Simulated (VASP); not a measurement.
Write the native input for VASP 6.6.1 that does the following.

```
Task                   : single point
Functional             : PBE
Potentials or basis    : VASP PAW PBE potentials, release 64 (Ag, C)
Cutoff                 : 600 eV
k mesh                 : 4 × 4 × 4
Occupations            : gaussian, width 0.2 eV
Spin                   : no spin polarisation
Dipole correction      : no
Further INCAR settings : ALGO = Normal; EDIFF = 1e-06; NBANDS = 28
```

The structure of AgC2 lies in POSCAR:

```
AgC2
1.0
    0.0000000000      3.2070321107      3.2070321107
    3.2070321107      0.0000000000      3.2070321107
    3.2070321107      3.2070321107      0.0000000000
Ag C
2 4
Direct
    0.5000000000      0.5000000000      0.5000000000
    0.7500000000      0.7500000000      0.7500000000
    0.1250000000      0.1250000000      0.1250000000
    0.6250000000      0.1250000000      0.1250000000
    0.1250000000      0.1250000000      0.6250000000
    0.1250000000      0.6250000000      0.1250000000
```

The cell was built from a structure type or drawn by symmetry, and may not be a known phase.

These files were run (other wordings do the same):

INCAR

```
ALGO = Normal
EDIFF = 1E-6
ENCUT = 600
GGA = PE
GGA_COMPAT = F
ISIF = 2
ISMEAR = 0
LASPH = T
LCHARG = F
LREAL = F
LWAVE = F
NBANDS = 28
NELM = 120
PREC = Accurate
SIGMA = 0.2
```

KPOINTS

```
k-points
0
Gamma
  4 4 4
```

Potentials or basis: VASP PAW PBE potentials, release 64 (Ag, C).

Launch:

```console
$ cat potpaw_PBE.64/Ag/POTCAR potpaw_PBE.64/C/POTCAR > POTCAR
$ mpirun -np 1 vasp_std > vasp.out
```

It gave:

The pressure is -0.7 GPa and the band gap on the k mesh is zero (bands 19 and 20 overlap by 0.99 eV).

Caveat: the k points lie up to 0.42 Å⁻¹ apart, too coarse for converged energies and pressures of a metal.

Run time: 12 s on 1 thread of Intel(R) Xeon(R) Platinum 8559C (Emerald Rapids), on a shared host, peak memory 0.21 GiB.
